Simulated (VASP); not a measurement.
# MgO3 (Pmmm) in VASP: notebook

MgO3 is run at these levels: PBE; tasks: single point, relaxation of cell and atoms.

Everything below comes from runs of VASP 6.6.1. Logs are shortened: lines on timing, memory, paths and dates and some standing lists are left out, and cuts for length are marked.

### 1 The cell of the first run

It takes space group Pmmm (No. 47, orthorhombic). The conventional cell has a = 2.801 Å, b = 5.256 Å, c = 6.604 Å, α = 90.00°, β = 90.00°, γ = 90.00°. Mg (site symmetry mmm) has 6 O at 1.96 to 2.63 Å and 2 Mg at 2.80 Å within 2.9 Å. Within 2.6 Å of O (site symmetry m2m) lie 3 O at 1.88 to 2.51 Å and 2 Mg at 1.96 Å. O (site symmetry mmm) has 4 O at 1.88 Å within 2.5 Å.

The cell was generated, and may not be a known phase.

### 2 Single point, PBE

Contents of INCAR:

```
SYSTEM = MgO3
PREC = Accurate
ENCUT = 520
EDIFF = 1E-6
ISMEAR = 0
SIGMA = 0.01
LREAL = .FALSE.
LASPH = .TRUE.
NELM = 100
ALGO = Fast
ISIF = 2
LWAVE = .FALSE.
LCHARG = .FALSE.
GGA = PE
NBANDS = 18
```

Contents of KPOINTS:

```
Automatic mesh
0
G
  12 8 8
  0 0 0
```

Contents of POSCAR:

```
MgO3
1.0
    2.8011551778      0.0000000000      0.0000000000
    0.0000000000      6.6036396354      0.0000000000
    0.0000000000      0.0000000000      5.2555850875
Mg O
1 3
Direct
    0.0000000000      0.0000000000      0.0000000000
    0.5000000000      0.0000000000      0.7388111923
    0.0000000000      0.0000000000      0.5000000000
    0.5000000000      0.0000000000      0.2611888077
```

Potentials or basis: VASP PAW PBE potentials, release 64 (Mg, O).

Started as:

```console
$ cat potpaw_PBE.64/Mg/POTCAR potpaw_PBE.64/O/POTCAR > POTCAR
$ mpirun -np 1 vasp_std > vasp.out
```

OUTCAR:

```text
SYSTEM = MgO3
   PREC = Accurate
   ENCUT = 520
   EDIFF = 1E-6
   ISMEAR = 0
   LREAL = .FALSE.
   LASPH = .TRUE.
   NELM = 100
   ISIF = 2
   GGA = PE

 ion  position               nearest neighbor table
   1  0.000  0.000  0.000-   2 1.96   4 1.96   2 1.96   4 1.96   3 2.63   3 2.63
   2  0.500  0.000  0.739-   3 1.88   3 1.88   1 1.96   1 1.96
   3  0.000  0.000  0.500-   2 1.88   4 1.88   2 1.88   4 1.88   1 2.63   1 2.63
   4  0.500  0.000  0.261-   3 1.88   3 1.88   1 1.96   1 1.96

  LATTYP: Found a simple orthorhombic cell.
 ALAT       =     2.8011551778
 B/A-ratio  =     1.8762206140
 C/A-ratio  =     2.3574701208

  Lattice vectors:

 A1 = (  -2.8011551778,   0.0000000000,   0.0000000000)
 A2 = (   0.0000000000,   0.0000000000,   5.2555850875)
 A3 = (   0.0000000000,   6.6036396354,   0.0000000000)

Analysis of symmetry for initial positions (statically):
=====================================================================
 Subroutine PRICEL returns:
 Original cell was already a primitive cell.

 Routine SETGRP: Setting up the symmetry group for a
 simple orthorhombic supercell.

 Subroutine GETGRP returns: Found  8 space group operations
 (whereof  8 operations were pure point group operations)
 out of a pool of  8 trial point group operations.

The static configuration has the point symmetry D_2h.

Analysis of symmetry for dynamics (positions and initial velocities):
=====================================================================
 Subroutine PRICEL returns:
 Original cell was already a primitive cell.

 Routine SETGRP: Setting up the symmetry group for a
 simple orthorhombic supercell.

 Subroutine GETGRP returns: Found  8 space group operations
 (whereof  8 operations were pure point group operations)
 out of a pool of  8 trial point group operations.

The dynamic configuration has the point symmetry D_2h.

 Subroutine INISYM returns: Found  8 space group operations
 (whereof  8 operations are pure point group operations),
 and found     1 'primitive' translations

----------------------------------------------------------------------------------------

                                     Primitive cell

  volume of cell :      97.2169

  direct lattice vectors                    reciprocal lattice vectors
     2.801155178  0.000000000  0.000000000     0.356995574  0.000000000  0.000000000
     0.000000000  6.603639635  0.000000000     0.000000000  0.151431643  0.000000000
     0.000000000  0.000000000  5.255585088     0.000000000  0.000000000  0.190273772

  length of vectors
     2.801155178  6.603639635  5.255585088     0.356995574  0.151431643  0.190273772

  position of ions in fractional coordinates (direct lattice)
     0.000000000  0.000000000  0.000000000
     0.500000000  0.000000000  0.738811192
     0.000000000  0.000000000  0.500000000
     0.500000000  0.000000000  0.261188808

  ion indices of the primitive-cell ions
   primitive index   ion index
                 1           1
                 2           2
                 3           3
                 4           4

----------------------------------------------------------------------------------------

 KPOINTS: Automatic mesh

Automatic generation of k-mesh.
 Grid dimensions read from file:
 generate k-points for:   12    8    8

 Generating k-lattice:

  Cartesian coordinates                     Fractional coordinates (reciprocal lattice)
     0.029749631  0.000000000  0.000000000     0.083333333  0.000000000  0.000000000
     0.000000000  0.018928955  0.000000000     0.000000000  0.125000000  0.000000000
     0.000000000  0.000000000  0.023784222     0.000000000  0.000000000  0.125000000

  Length of vectors
     0.029749631  0.018928955  0.023784222

  Shift w.r.t. Gamma in fractional coordinates (k-lattice)
     0.000000000  0.000000000  0.000000000

 Subroutine IBZKPT returns following result:
 ===========================================

 Found    175 irreducible k-points:

 Following reciprocal coordinates:
            Coordinates               Weight
  0.000000  0.000000  0.000000      1.000000
  0.083333  0.000000  0.000000      2.000000
  0.166667  0.000000  0.000000      2.000000
  0.250000  0.000000  0.000000      2.000000
  0.333333  0.000000  0.000000      2.000000
  0.416667  0.000000  0.000000      2.000000
[... 16 lines left out ...]
  0.083333  0.375000  0.000000      4.000000
  0.166667  0.375000  0.000000      4.000000
 [... further k-points ...]
   k-points           NKPTS =    175   k-points in BZ     NKDIM =    175   number of bands    NBANDS=     18
   number of dos      NEDOS =    301   number of ions     NIONS =      4
   total plane-waves  NPLWV =  48000
   dimension x,y,z NGX =    24 NGY =   50 NGZ =   40
   dimension x,y,z NGXF=    48 NGYF=  100 NGZF=   80
   ions per type =               1   3
   NGX,Y,Z   is equivalent  to a cutoff of  14.24, 12.59, 12.65 a.u.
   NGXF,Y,Z  is equivalent  to a cutoff of  28.49, 25.17, 25.31 a.u.
 SYSTEM =  MgO3
   PREC   = accura    normal or accurate (medium, high low for compatibility)
   ISTART =      0    job   : 0-new  1-cont  2-samecut
   ICHARG =      2    charge: 1-file 2-atom 10-const
   ISPIN  =      1    spin polarized calculation?
   LNONCOLLINEAR =      F non collinear calculations
   LSORBIT =      F    spin-orbit coupling
   LASPH  =      T    aspherical Exc in radial PAW
   ENCUT  =  520.0 eV  38.22 Ry    6.18 a.u.   5.21 12.28  9.77*2*pi/ulx,y,z
   NELM   =    100;   NELMIN=  2; NELMDL= -5     # of ELM steps
   EDIFF  = 0.1E-05   stopping-criterion for ELM
   LREAL  =      F    real-space projection
   EDIFFG = 0.1E-04   stopping-criterion for IOM
   NSW    =      0    number of steps for IOM
   IBRION =     -1    ionic relax: 0-MD 1-quasi-New 2-CG
   NFREE  =      0    steps in history (QN), initial steepest desc. (CG)
   ISIF   =      2    stress and relaxation
   ISYM   =      2    0-nonsym 1-usesym 2-fastsym
   POTIM  = 0.5000    time-step for ionic-motion
   TEBEG  =    0.0;   TEEND  =   0.0 temperature during run
   PSTRESS=    0.0 pullay stress
   NELECT =      20.0000    total number of electrons
   NUPDOWN=      -1.0000    fix difference up-down
   EMIN   =  10.00;   EMAX   =-10.00  energy-range for DOS
   EFERMI =   0.00;   METHOD = LEGACY
   ISMEAR =     0;   SIGMA  =   0.01  broadening in eV -4-tet -1-fermi 0-gaus
   EFERMI_NEDOS =   21; number of points for ismear=-14 and -15
   IALGO  =     68    algorithm
   IMIX   =      4    mixing-type and parameters
     AMIX     =   0.40;   BMIX     =  1.00
     AMIX_MAG =   1.60;   BMIX_MAG =  1.00
  volume/ion in A,a.u.               =      24.30       164.01
  Fermi-wavevector in a.u.,A,eV,Ry     =   0.966431  1.826290 12.707697  0.933989
  Thomas-Fermi vector in A             =   2.096232
   LORBIT       =      0    0 simple, 1 ext, 2 COOP (PROOUT), +10 PAW based schemes
   GGA     = PE    functional components
   LHFCALC =     F    Hartree Fock is set to
   AEXX    =    0.0000 exact exchange contribution
   IVDW    =     0    specifies the selected vdW correction
   LEPSILON=     F    determine dielectric tensor
   LRPA    =     F    only Hartree local field effects (RPA)
 non-spin polarized calculation
 RMM-DIIS sequential band-by-band and
 Gauss-broadening in eV      SIGMA  =   0.01
  energy-cutoff  :      520.00
  volume of cell :       97.22
 maximum number of plane-waves:      2642
 NGX is ok and might be reduce to    24

 number of electron      19.9999994 magnetization

 Free energy of the ion-electron system (eV)
  ---------------------------------------------------
  ext. energy  EPLUGINS =         0.00000000
  ---------------------------------------------------
  free energy    TOTEN  =       -16.92707460 eV

  energy without entropy =      -16.92685214  energy(sigma->0) =      -16.92696337

 E-fermi :  -2.2334     XC(G=0):  -5.6311

 val. band max:       -2.2344622541   @ k =   0.0000   0.0000   0.3750
 cond. band min:      -2.2316817344   @ k =   0.0833   0.5000   0.5000
 fundamental gap:      0.0027805197
 Fermi energy:        -2.2333784142

 k-point     1 :       0.0000    0.0000    0.0000
  band No.  band energies     occupation
      1     -22.6541      2.00000
      2     -19.5543      2.00000
      3     -17.2737      2.00000
      4      -6.9323      2.00000
      5      -6.4097      2.00000
      6      -5.9778      2.00000
[... 10 lines left out ...]
     17       7.9454      0.00000
     18       8.5085      0.00000

 k-point     2 :       0.0833    0.0000    0.0000
  band No.  band energies     occupation
      1     -22.5727      2.00000
      2     -19.5160      2.00000
      3     -17.3501      2.00000
      4      -7.4269      2.00000
      5      -6.3359      2.00000
      6      -6.2458      2.00000
[... 10 lines left out ...]
     17       8.0846      0.00000
     18       8.6041      0.00000

 k-point     3 :       0.1667    0.0000    0.0000
  band No.  band energies     occupation
      1     -22.3309      2.00000
      2     -19.4077      2.00000
      3     -17.5889      2.00000
      4      -8.1061      2.00000
      5      -6.9058      2.00000
      6      -6.1190      2.00000
[... 10 lines left out ...]
     17       8.4957      0.00000
     18       8.8956      0.00000

 k-point     4 :       0.2500    0.0000    0.0000
  band No.  band energies     occupation
      1     -21.9379      2.00000
      2     -19.2520      2.00000
      3     -18.0041      2.00000
      4      -8.5742      2.00000
      5      -7.6892      2.00000
      6      -5.7725      2.00000
[... 375 lines left out ...]
      4      -6.9323      2.00000
      5      -6.4213      2.00000
      6      -5.9778      2.00000
[... 10 lines left out ...]
     17       8.0010      0.00000
     18       8.6584      0.00000

 k-point    23 :       0.0833    0.3750    0.0000
  band No.  band energies     occupation
      1     -22.5725      2.00000
      2     -19.5158      2.00000
      3     -17.3500      2.00000
      4      -7.4266      2.00000
      5      -6.3472      2.00000
      6      -6.2458      2.00000
[... 10 lines left out ...]
     17       8.1135      0.00000
     18       8.7661      0.00000

 k-point    24 :       0.1667    0.3750    0.0000
  band No.  band energies     occupation
      1     -22.3308      2.00000
      2     -19.4075      2.00000
      3     -17.5889      2.00000
      4      -8.1058      2.00000
      5      -6.9058      2.00000
      6      -6.1292      2.00000
[... 10 lines left out ...]
     17       8.4433      0.00000
     18       9.0924      0.00000

 [... further k-points ...]
[... 5 lines left out ...]
  --------------------------------------------------------------------------------------
  -------------------------------------------------------------------------------------
  Total       -0.0592234     -0.0460703     -0.0665433      0.0000000      0.0000000      0.0000000
  in kB       -0.9760278     -0.7592590     -1.0966634      0.0000000      0.0000000      0.0000000
  external PRESSURE =      -0.9439834 kB  Pullay stress =       0.0000000 kB

 VOLUME and BASIS-vectors are now :
 -----------------------------------------------------------------------------
  energy-cutoff  :      520.00
  volume of cell :       97.22
      direct lattice vectors                 reciprocal lattice vectors
     2.801155178  0.000000000  0.000000000     0.356995574  0.000000000  0.000000000
     0.000000000  6.603639635  0.000000000     0.000000000  0.151431643  0.000000000
     0.000000000  0.000000000  5.255585088     0.000000000  0.000000000  0.190273772

 POSITION                                       TOTAL-FORCE (eV/Angst)
 -----------------------------------------------------------------------------------
      0.00000      0.00000      0.00000         0.000000      0.000000     -0.000000
      1.40058      0.00000      3.88289         0.000000      0.000000      0.014570
      0.00000      0.00000      2.62779         0.000000      0.000000     -0.000000
      1.40058      0.00000      1.37270         0.000000      0.000000     -0.014570
 -----------------------------------------------------------------------------------
    total drift:                                0.000000     -0.000000      0.000000

  FREE ENERGIE OF THE ION-ELECTRON SYSTEM (eV)
  ---------------------------------------------------
  free  energy   TOTEN  =       -16.9270745964 eV

  energy  without entropy=      -16.9268521371  energy(sigma->0) =      -16.92696337
```

Wall time 6.5 min (1 thread of Oxide Virtual Turin-like, shared host); peak memory 0.36 GiB.

Results:

```yaml
Free_energy: -16.9271 eV
Pressure: -0.1 GPa
Largest_force: 0.015 eV/Å
Band_gap_on_the_k_mesh: zero (bands 10 and 11 overlap by 0.01 eV)
```

Forces on the atoms (eV/Å):
```
Mg   0.000  0.000  0.000
O    0.000  0.000  0.015
O    0.000  0.000  0.000
O    0.000  0.000 -0.015
```

Levels at points of the mesh, in eV from the Fermi level:
```
           k point  band 8  band 9  band 10  band 11  band 12  band 13
(0.00, 0.00, 0.00)   -1.80   -1.75    -0.39     0.83     1.23     3.46
(0.50, 0.00, 0.00)   -1.99   -1.19    -1.14     1.61     1.69     7.44
(0.00, 0.50, 0.00)   -1.80   -1.75    -0.41     0.83     1.23     4.42
(0.50, 0.50, 0.00)   -2.00   -1.19    -1.14     1.61     1.69     7.45
(0.00, 0.00, 0.50)   -1.80   -1.62    -0.36     0.05     1.26     4.30
(0.50, 0.00, 0.50)   -2.04   -1.64    -1.54     1.15     2.50     7.80
(0.00, 0.50, 0.50)   -1.80   -1.62    -0.35     0.05     1.26     4.94
(0.50, 0.50, 0.50)   -2.04   -1.65    -1.54     1.15     2.50     7.53
```

### 3 Relaxation of cell and atoms, PBE

This run uses another cell than the first one, of 18.41 Å³/atom.

Contents of INCAR:

```
SYSTEM = MgO3
PREC = Accurate
ENCUT = 600
EDIFF = 1E-7
ISMEAR = 0
SIGMA = 0.01
LREAL = .False.
LASPH = .True.
NELM = 60
ALGO = Fast
ISIF = 3
LWAVE = .False.
LCHARG = .False.
GGA = PE
IBRION = 2
NSW = 100
EDIFFG = -0.01
```

Contents of KPOINTS:

```
Automatic mesh
0
Gamma
  12 8 8
  0 0 0
```

Contents of POSCAR:

```
MgO3
1.0
    2.8134236900      0.0000000000      0.0000000000
    0.0000000000      5.0004631880      0.0000000000
    0.0000000000      0.0000000000      5.2336272872
Mg O
1 3
Direct
    0.0000000000      0.0000000000      0.0000000000
    0.5000000000      0.0000000000      0.7389566281
    0.0000000000      0.0000000000      0.5000000000
    0.5000000000      0.0000000000      0.2610433719
```

Potentials or basis: VASP PAW PBE potentials, release 64 (Mg, O).

Started as:

```console
$ cat potpaw_PBE.64/Mg/POTCAR potpaw_PBE.64/O/POTCAR > POTCAR
$ mpirun -np 1 vasp_std > vasp.out
```

Run time: 52 min. Hardware: 1 thread of Oxide Virtual Turin-like, shared host; peak memory 0.34 GiB.

Results (log left out):

```yaml
Free_energy: -16.9131 eV
Relaxed_cell: a = 2.799 Å, b = 5.500 Å, c = 5.249 Å, α = 90.00°, β = 90.00°, γ = 90.00°
Space_group_after_relaxing_to_0.1_Å: Pmmm (No. 47)
Energy_gained_by_relaxing: 1.2 meV/atom
Ionic_steps: 21
Pressure_after_relaxing: 0.0 GPa
Largest_force_after_relaxing: 0.010 eV/Å
Band_gap_on_the_k_mesh: zero (bands 10 and 11 overlap by 0.01 eV)
```

Forces in eV/Å, atoms in the order of the input:
```
Mg   0.000  0.000  0.000
O    0.000  0.000 -0.010
O    0.000  0.000  0.000
O    0.000  0.000  0.010
```

Step by step:
```csv
step,energy change (eV),largest force (eV/Å),pressure (GPa),volume (Å³)
1,0.0000,0.0322,-0.23,73.63
2,-0.0008,0.0245,0.23,73.35
3,-0.0008,0.0161,0.16,73.39
4,-0.0010,0.0128,0.06,73.52
5,-0.0010,0.0119,0.01,73.56
6,-0.0010,0.0120,0.03,73.56
7,-0.0011,0.0018,0.03,73.61
8,-0.0012,0.0244,0.05,73.71
9,-0.0011,0.0695,0.08,73.89
10,-0.0012,0.0358,0.06,73.76
11,-0.0012,0.0359,0.06,73.80
12,-0.0013,0.0348,0.06,73.91
13,-0.0015,0.0326,0.08,74.14
14,-0.0018,0.0280,0.08,74.59
15,-0.0025,0.0190,0.09,75.51
16,-0.0037,0.0014,0.12,77.33
17,-0.0047,0.0333,0.15,80.98
18,-0.0047,0.0233,0.15,79.93
19,-0.0047,0.0275,0.15,80.35
20,-0.0048,0.0007,-0.08,81.10
21,-0.0048,0.0099,-0.01,80.82
```

Final structure:
```
Mg O
1.0
     2.79931    0.00000    0.00000
     0.00000    5.50036    0.00000
     0.00000    0.00000    5.24898
Mg O
1 3
Direct
  0.00000 0.00000 0.00000
  0.50000 0.00000 0.73904
  0.00000 0.00000 0.50000
  0.50000 0.00000 0.26096
```

Levels at points of the mesh, in eV from the Fermi level:
| k point | band 7 | band 8 | band 9 | band 10 | band 11 | band 12 | band 13 | band 14 |
| --- | --- | --- | --- | --- | --- | --- | --- | --- |
| (0.00, 0.00, 0.00) | -3.45 | -1.81 | -1.75 | -0.38 | 0.84 | 1.23 | 3.29 | 7.02 |
| (0.50, 0.00, 0.00) | -2.03 | -1.99 | -1.20 | -1.14 | 1.61 | 1.69 | 7.21 | 8.25 |
| (0.00, 0.50, 0.00) | -3.44 | -1.81 | -1.77 | -0.43 | 0.84 | 1.23 | 4.49 | 5.41 |
| (0.50, 0.50, 0.00) | -2.05 | -2.02 | -1.20 | -1.15 | 1.61 | 1.69 | 7.20 | 8.47 |
| (0.00, 0.00, 0.50) | -2.38 | -1.80 | -1.61 | -0.37 | 0.05 | 1.26 | 4.08 | 5.96 |
| (0.50, 0.00, 0.50) | -2.44 | -2.03 | -1.65 | -1.53 | 1.14 | 2.51 | 7.55 | 8.84 |
| (0.00, 0.50, 0.50) | -2.47 | -1.80 | -1.61 | -0.33 | 0.05 | 1.26 | 4.83 | 6.00 |
| (0.50, 0.50, 0.50) | -2.44 | -2.04 | -1.67 | -1.55 | 1.15 | 2.51 | 7.22 | 8.63 |

Caveat: semilocal functionals underestimate gaps, and a narrow one can read as zero.
